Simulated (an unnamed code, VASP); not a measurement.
## Two plane-wave programs on RbCl

Contents of POSCAR:

```
RbCl
1.0
    0.0000000000      3.3057261382      3.3057261382
    3.3057261382      0.0000000000      3.3057261382
    3.3057261382      3.3057261382      0.0000000000
Rb Cl
1 1
Direct
    0.0000000000      0.0000000000      0.0000000000
    0.5000000000      0.5000000000      0.5000000000
```

The input INCAR.step1:

```
SYSTEM = RbCl
ALGO     = Normal         ! electronic algorithm
EDIFF    = 1E-5           ! SCF threshold, eV
ENCUT    = 400            ! plane-wave cutoff, eV
GGA      = PE             ! functional
GGA_COMPAT= .False.      
ISIF     = 2              ! what is computed and relaxed
ISMEAR   = 0              ! smearing method
LASPH    = .True.         ! aspherical terms in the spheres
LCHARG   = .False.        ! write CHGCAR
LREAL    = .False.        ! projectors in reciprocal space
LWAVE    = .True.         ! write WAVECAR
NBANDS   = 15             ! bands
NELM     = 120            ! most SCF steps
PREC     = Accurate       ! precision mode
SIGMA    = 0.01           ! smearing width, eV
```

Contents of INCAR.step2:

```
SYSTEM = RbCl
ALGO     = Normal         ! electronic algorithm
EDIFF    = 1E-6           ! SCF threshold, eV
ENCUT    = 400            ! plane-wave cutoff, eV
GGA      = PE             ! functional
GGA_COMPAT= .False.      
HFSCREEN = 0.2079         ! screening, 1/A
ISIF     = 2              ! what is computed and relaxed
ISMEAR   = 0              ! smearing method
ISTART   = 1            
LASPH    = .True.         ! aspherical terms in the spheres
LCHARG   = .False.        ! write CHGCAR
LHFCALC  = .True.         ! exact exchange
LREAL    = .False.        ! projectors in reciprocal space
LWAVE    = .False.        ! write WAVECAR
NBANDS   = 15             ! bands
NELM     = 120            ! most SCF steps
PREC     = Accurate       ! precision mode
PRECFOCK = Normal       
SIGMA    = 0.01           ! smearing width, eV
```

File KPOINTS:

```
k-points
0
Gamma
  4 4 4
  0 0 0
```

Input for the unnamed code:

```yaml
crystal:
  lattice:
    - [0.0, 3.3057261382, 3.3057261382]
    - [3.3057261382, 0.0, 3.3057261382]
    - [3.3057261382, 3.3057261382, 0.0]
  atoms:
    - { symbol: Rb, position: [0.0, 0.0, 0.0] }
    - { symbol: Cl, position: [0.5, 0.5, 0.5] }
kpoints:
  mp_grid: { grid: [4, 4, 4] }
  band_path:
    path:
      - [0.0, 0.0, 0.0]
      - [0.5, 0.0, 0.5]
      - [0.625, 0.25, 0.625]
      - [0.375, 0.375, 0.75]
      - [0.5, 0.5, 0.5]
      - [0.5, 0.25, 0.75]
    npoints: 1
hamiltonian:
  xc: hse06
scf:
  occupations: { method: fixed }
  n_extra_bands: 4
output:
  forces: true
  stress: true
  eigenvalues: true
  write_density: true
  write_potential: true
  elf: true
  volumetric_format: npy
```

Alike in both runs: task single point; functional HSE06; k mesh 4 × 4 × 4; no spin polarisation.

|  | VASP | unnamed code |
| --- | --- | --- |
| version | VASP 6.6.1 | unnamed code |
| potentials or method | VASP PAW PBE potentials, release 64 (Rb_sv, Cl) | plane waves, PAW |
| plane-wave cutoff (eV) | 400 | 420 |
| occupations | gaussian, width 0.01 eV | fixed |
| valence electrons in the cell | 16 | 16 |

```csv
,VASP,unnamed code,unnamed code less VASP
gap on the k mesh at the Fermi level (eV),6.25,6.25,+0.002
pressure (GPa),0.3,0.3,0.00
```

The unnamed code's warnings: stress exchange threshold loose, stress scf threshold loose.

Cost of the runs:

|  | unnamed code | VASP |
| --- | --- | --- |
| wall time | 15 s | not given |
| run on | 2 threads | 1 core |
| processor | not recorded | AMD EPYC 9R45 (Zen 5) |
| launch command | `dft run input.yaml --threads 2 --pin off --max-ram 2211MiB --backend cpu --events-out ev --progress --plain --runs-dir out` | `mpirun -np 1 vasp_std > vasp.out` |

Each run was timed once on a host shared with other jobs, which can slow it. A time includes anything else that the run computed. The unnamed code was a development build. These times show the scale of the cost.
